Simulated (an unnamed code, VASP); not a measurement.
Ir: VASP beside the unnamed code

File INCAR:

```
  PREC = Accurate
  ENCUT = 520
  EDIFF = 1E-6
  ISMEAR = -1
  SIGMA = 0.05
  LREAL = False
  LASPH = True
  NELM = 150
  ALGO = Normal
  ISIF = 2
  LWAVE = False
  LCHARG = True
  ISPIN = 2
  MAGMOM = 1 1
  LORBIT = 11
  LMAXMIX = 4
  GGA = PE
  LELF = True
  LVHAR = True
  NBANDS = 20
```

Contents of KPOINTS:

```
Automatic mesh
0
Gamma
  16 16 16
```

File POSCAR:

```
Ir
1.0
    0.0000000000      2.7844216947      2.7844216947
    2.7844216947      0.0000000000      2.7844216947
    2.7844216947      2.7844216947      0.0000000000
Ir
2
Direct
    0.1250000000      0.1250000000      0.1250000000
    0.8750000000      0.8750000000      0.8750000000
```

Input for the unnamed code:

```yaml
crystal:
  lattice:
    - [0.0, 2.7844216951, 2.7844216951]
    - [2.7844216951, 0.0, 2.7844216951]
    - [2.7844216951, 2.7844216951, 0.0]
  atoms:
    - { symbol: Ir, position: [0.125, 0.125, 0.125], spin: 1.0 }
    - { symbol: Ir, position: [0.875, 0.875, 0.875], spin: 1.0 }
hamiltonian:
  xc: pbe
  pseudopotentials:
    kind: paw
    paw:
      Ir: "pseudopotentials/Ir.paw"
basis:
  ecutwfc: 420
  fft_grid_basis: typed
kpoints:
  mp_grid: { grid: [16, 16, 16], shift: [0, 0, 0] }
magnetization:
  spin_polarized: true
scf:
  occupations: { method: fermi_dirac, width: 0.05 }
```

Alike in both runs: task single point; functional PBE; k mesh 16 × 16 × 16; occupations fermi-dirac, width 0.05 eV; collinear spin.

|  | VASP | unnamed code |
| --- | --- | --- |
| version | VASP 6.6.1 | unnamed code |
| potentials or method | VASP PAW PBE potentials, release 64 (Ir) | plane waves (420 eV) with PAW, scalar-relativistic |
| plane-wave cutoff (eV) | 520 | 420 |
| valence electrons in the cell | 18 | 34 |

```csv
,VASP,unnamed code,unnamed code less VASP
net moment per atom (μB),0.00,0.00,0.000
```

VASP's potentials hold 18 valence electrons a cell and the unnamed code's 34, so a difference there can come from the potentials and not from the codes. The unnamed code's warnings: seeded moment not kept.

Neither program's run includes spin-orbit coupling.

Time and hardware:

|  | VASP | unnamed code |
| --- | --- | --- |
| wall time | not given | 5.8 s |
| run on | 1 core | 2 threads |
| processor | Intel Xeon 8259CL | Arm Neoverse V2 |
| launch command | `mpirun -np 1 vasp_std > vasp.out` | `dft run input.yaml --threads 2 --pin off --max-ram 6144MiB --backend cpu --events-out ev --progress --plain --runs-dir out` |

Each time is that of a single run on a host shared with other jobs, which can slow it. A time includes anything else that the run computed. The unnamed code was a development build.
